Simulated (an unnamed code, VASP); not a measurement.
# SiGe: VASP beside the unnamed code

```
CELL_PARAMETERS angstrom
3.90445 0.00000 0.00000
-1.95223 3.38135 0.00000
0.00000 0.00000 6.45078
ATOMIC_POSITIONS crystal
Si 0.66667 0.33333 0.87461
Si 0.33333 0.66667 0.37461
Ge 0.66667 0.33333 0.50039
Ge 0.33333 0.66667 0.00039
```

Alike in both runs: task relaxation of cell and atoms; functional LDA; k mesh 12 × 12 × 6; occupations gaussian, width 0.02 eV; no spin polarisation.

|  | VASP | unnamed code |
| --- | --- | --- |
| version | VASP 6.6.1 | unnamed code |
| potentials or method | VASP PAW LDA potentials, release 64 (Si, Ge_d), cutoff 600 eV | scalar-relativistic, plane waves, PAW |
| valence electrons in the cell | 36 | 36 |

|  | VASP | unnamed code | unnamed code less VASP |
| --- | --- | --- | --- |
| gap on the k mesh at the Fermi level, each at its own relaxed structure (eV) | 0.32 | 0.32 | -0.002 |
| relaxed volume (Å³/atom) | 20.76 | 20.73 | -0.033 |
| relaxed cell length with the largest relative difference (Å) | 3.872 | 3.869 | -0.0022 |

LDA's correlation is that of Perdew and Zunger in VASP and of Perdew and Wang (1992) in the unnamed code.

How long it took:

|  | VASP | unnamed code |
| --- | --- | --- |
| wall time | not given | 113 s |
| run on | 1 core | 1 thread |
| processor | Intel Xeon Platinum 8375C (Ice Lake) | Arm Neoverse N1 |
| launch command | `mpirun -np 1 vasp_std > vasp.out` | `dft run input.yaml --threads 1 --pin off --max-ram 2048MiB --backend cpu --events-out ev --progress --plain --runs-dir out` |

Each time is that of a single run on a host shared with other jobs, which can slow it. The unnamed code's time covers its whole relaxation, of 4 steps. The unnamed code was a development build. These times show the scale of the cost.
